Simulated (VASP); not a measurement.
Runs of VASP 6.6.1 on NbC (Niobocarbide). The structure is that of space group Fm-3m (No. 225), or close to it. The cells are those of the table. 

```tsv
level	potentials or basis	spin	cell	k mesh	smearing	gap on the mesh (eV)	pressure (GPa)
PBE	VASP PAW PBE potentials, release 64 (Nb_sv, C)	off	a = 3.160 Å, angles 60.0°, 2 atoms	10 × 10 × 10	gaussian 0.018 eV	none	2.5
PBEsol	VASP PAW PBE potentials, release 64 (Nb_sv, C)	off	a = 3.202 Å, angles 60.0°, 2 atoms	10 × 10 × 10	fermi-dirac 0.05 eV	none	-15.6
LDA	VASP PAW LDA potentials, release 64 (Nb_sv, C)	off	a = 3.117 Å, angles 60.0°, 2 atoms	10 × 10 × 10	fermi-dirac 0.05 eV	none	4.1
PBEsol+D4	VASP PAW PBE potentials, release 64 (Nb_sv, C)	off	a = 3.136 Å, angles 60.0°, 2 atoms	10 × 10 × 10	fermi-dirac 0.05 eV	none	(a)
PBE	VASP PAW PBE potentials, release 64 (Nb_sv, C)	off	a = 3.160 Å, angles 60.0°, 2 atoms	6 × 6 × 6	fermi-dirac 0.03 eV	none	2.3
PBEsol	VASP PAW PBE potentials, release 64 (Nb_sv, C)	non-collinear, zero start, SOC	a = 3.160 Å, angles 60.0°, 2 atoms	8 × 8 × 8	fermi-dirac 0.05 eV	-	-4.5
PBEsol	VASP PAW PBE potentials, release 64 (Nb_sv, C)	off	a = 3.160 Å, angles 60.0°, 2 atoms	8 × 8 × 8	fermi-dirac 0.05 eV	none	-4.5
PBE	VASP PAW PBE potentials, release 64 (Nb_sv, C)	off	a = 3.139 Å, angles 60.0°, 2 atoms	10 × 10 × 10	fermi-dirac 0.05 eV	none	9.1
LDA	VASP PAW LDA potentials, release 64 (Nb_sv, C)	off	a = 3.139 Å, angles 60.0°, 2 atoms	10 × 10 × 10	fermi-dirac 0.05 eV	none	-2.9
revPBE	VASP PAW PBE potentials, release 64 (Nb_sv, C)	off	a = 3.160 Å, angles 60.0°, 2 atoms	10 × 10 × 10	fermi-dirac 0.05 eV	none	5.2
BLYP+D3(BJ)	VASP PAW PBE potentials, release 64 (Nb_sv, C)	off	a = 3.160 Å, angles 60.0°, 2 atoms	10 × 10 × 10	fermi-dirac 0.01 eV	none	-2.9
PBE	VASP PAW PBE potentials, release 64 (Nb_sv, C)	off	a = 3.181 Å, angles 60.0°, 2 atoms	10 × 10 × 10	fermi-dirac 0.05 eV	none	(b)
```

Alike in all rows: task single point; cutoff (eV) 600.

Task: Estimate the missing entries.

Result: (a) -0.5; (b) -3.4.

Caveats: some runs use coarse meshes; the PAW data sets were made with another functional, which shifts forces and pressure a little (some runs); pairwise dispersion overbinds metals, which lowers pressure and volume (some runs).

A k mesh can miss the band edges, and rows without SOC leave out spin-orbit coupling on Nb.

A gap of «none» marks levels without a gap at the run's occupations.

Wall-clock times with 2 atoms in the input: revPBE single point, 12 s; PBEsol+D4 single point, 12 s; PBEsol single point (2 runs), 7.3 to 26 s each; BLYP+D3(BJ) single point, 19 s; LDA single point (2 runs), 21 to 22 s each; PBE single point (4 runs), 18 to 36 s each; PBEsol single point with spin-orbit coupling, 32 s. They ran on one MPI rank of various Intel Xeon processors. Launch command of the longest: `mpirun -np 1 vasp_std > vasp.out`. This isn't a like-for-like benchmark. The hosts were shared, so the times are rough.
